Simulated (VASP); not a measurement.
# GaN in VASP: a series of runs, part 2 of 2

VASP 6.6.1. Earlier steps stand in the parts before.

### Step 3. Single point, PBE

This run uses another cell than the first one.

Contents of INCAR:

```
ALGO = Normal ; DIPOL = 0.5 0.5 0.500
EDIFF = 1E-6 ; ENCUT = 520
GGA = PE ; GGA_COMPAT = F
IDIPOL = 3 ; ISIF = 2
ISMEAR = 0 ; LASPH = T
LCHARG = F ; LDIPOL = T
LREAL = F ; LWAVE = F
NBANDS = 16 ; NELM = 120
NELMDL = -8 ; PREC = Accurate
SIGMA = 0.02
```

Contents of KPOINTS:

```
k-points
0
Gamma
  12 12 1
```

Contents of POSCAR:

```
GaN
1.0
    2.9710000000      0.0000000000      0.0000000000
   -1.4855000000      2.5729614747      0.0000000000
    0.0000000000      0.0000000000     28.0000000000
Ga N
1 1
Direct
    0.3333333333      0.6666666667      0.5076607143
    0.6666666667      0.3333333333      0.4923392857
```

Potentials or basis: VASP PAW PBE potentials, release 64 (Ga_d, N).

Run with:

```
$ cat potpaw_PBE.64/Ga_d/POTCAR potpaw_PBE.64/N/POTCAR > POTCAR
$ mpirun -np 1 vasp_std > vasp.out
```

OUTCAR:

```text
EDIFF = 1E-6
   ENCUT = 520
   GGA = PE
   ISIF = 2
   ISMEAR = 0
   LASPH = T
   LREAL = F
   NELM = 120
   NELMDL = -8
   PREC = Accurate

 ion  position               nearest neighbor table
   1  0.333  0.667  0.508-   2 1.77   2 1.77   2 1.77
   2  0.667  0.333  0.492-   1 1.77   1 1.77   1 1.77

  LATTYP: Found a hexagonal cell.
 ALAT       =     2.9710000000
 C/A-ratio  =     9.4244362168

  Lattice vectors:

 A1 = (   2.9710000000,   0.0000000000,   0.0000000000)
 A2 = (  -1.4855000000,   2.5729614747,   0.0000000000)
 A3 = (   0.0000000000,   0.0000000000,  28.0000000000)

Analysis of symmetry for initial positions (statically):
=====================================================================
 Subroutine PRICEL returns:
 Original cell was already a primitive cell.

 Routine SETGRP: Setting up the symmetry group for a
 hexagonal supercell.

 Subroutine GETGRP returns: Found  6 space group operations
 (whereof  6 operations were pure point group operations)
 out of a pool of 24 trial point group operations.

The static configuration has the point symmetry C_3v.

[... 160 lines left out ...]
 cond. band min:      -2.2178098569   @ k =   0.0000   0.0000   0.0000
 fundamental gap:      1.5599012692
 Fermi energy:        -3.6592679031

 k-point     1 :       0.0000    0.0000    0.0000
  band No.  band energies     occupation
      1     -20.2696      2.00000
      2     -17.4973      2.00000
      3     -17.4973      2.00000
      4     -17.0114      2.00000
      5     -17.0114      2.00000
      6     -16.6179      2.00000
[... 338 lines left out ...]
      3     -17.2122      2.00000
      4     -17.1583      2.00000
      5     -16.9710      2.00000
      6     -14.5640      2.00000
[... 8 lines left out ...]
     15       7.1909      0.00000
     16       7.4181      0.00000

------------------------ aborting loop because EDIFF is reached ----------------------------------------

 vacuum level on the upper side and lower side of the slab       (xc-potential included)        -1.306         1.287

  FORCE on cell =-STRESS in cart. coord.  units (eV):
  Direction    XX          YY          ZZ          XY          YZ          ZX
  --------------------------------------------------------------------------------------
  -------------------------------------------------------------------------------------
  Total        8.2015558      8.2015558     -0.3483057      0.0000000     -0.0000000      0.0000000
  in kB       61.3921524     61.3921524     -2.6072172      0.0000000     -0.0000000      0.0000000
  external PRESSURE =      40.0590292 kB  Pullay stress =       0.0000000 kB

 VOLUME and BASIS-vectors are now :
 -----------------------------------------------------------------------------
  energy-cutoff  :      520.00
  volume of cell :      214.04
      direct lattice vectors                 reciprocal lattice vectors
     2.971000000  0.000000000  0.000000000     0.336587008  0.194328600  0.000000000
    -1.485500000  2.572961475  0.000000000     0.000000000  0.388657199  0.000000000
     0.000000000  0.000000000 28.000000000     0.000000000  0.000000000  0.035714286

 POSITION                                       TOTAL-FORCE (eV/Angst)
 -----------------------------------------------------------------------------------
     -0.00000      1.71531     14.21450        -0.000000      0.000000     -0.790996
      1.48550      0.85765     13.78550         0.000000     -0.000000      0.790996
 -----------------------------------------------------------------------------------
    total drift:                                0.000001     -0.000000      0.000067

  FREE ENERGIE OF THE ION-ELECTRON SYSTEM (eV)
  ---------------------------------------------------
  free  energy   TOTEN  =       -10.5706403266 eV

  energy  without entropy=      -10.5706403266  energy(sigma->0) =      -10.57064033

 vacuum level on the upper side and lower side of the slab        -0.262         2.382
```

stdout:

```text
POSCAR found type information on POSCAR GaN
 POSCAR found :  2 types and       2 ions
 scaLAPACK will be used
 LDA part: xc-table for (Slater+PW92), standard interpolation
 POSCAR, INCAR and KPOINTS ok, starting setup
 FFT: planning ... GRIDC
 FFT: planning ... GRID_SOFT
 FFT: planning ... GRID
 WAVECAR not read
 entering main loop
```

Wall time 3 min (1 thread of Intel Xeon (Emerald Rapids), shared host); peak memory 0.36 GiB.

What came out:

```
Free energy            : -10.5706 eV
Largest force          : 0.791 eV/Å
Band gap on the k mesh : 1.56 eV
```

Forces on the atoms (eV/Å):
```
Ga   0.000  0.000 -0.791
N    0.000  0.000  0.791
```

Levels at points of the mesh, in eV from the valence-band top:
```tsv
k point	band 7	band 8	band 9	band 10	band 11	band 12
(0.00, 0.00, 0.00)	-4.14	0.00	0.00	1.56	3.55	4.00
(0.50, 0.00, 0.00)	-6.83	-2.11	-1.18	3.25	5.85	8.41
```
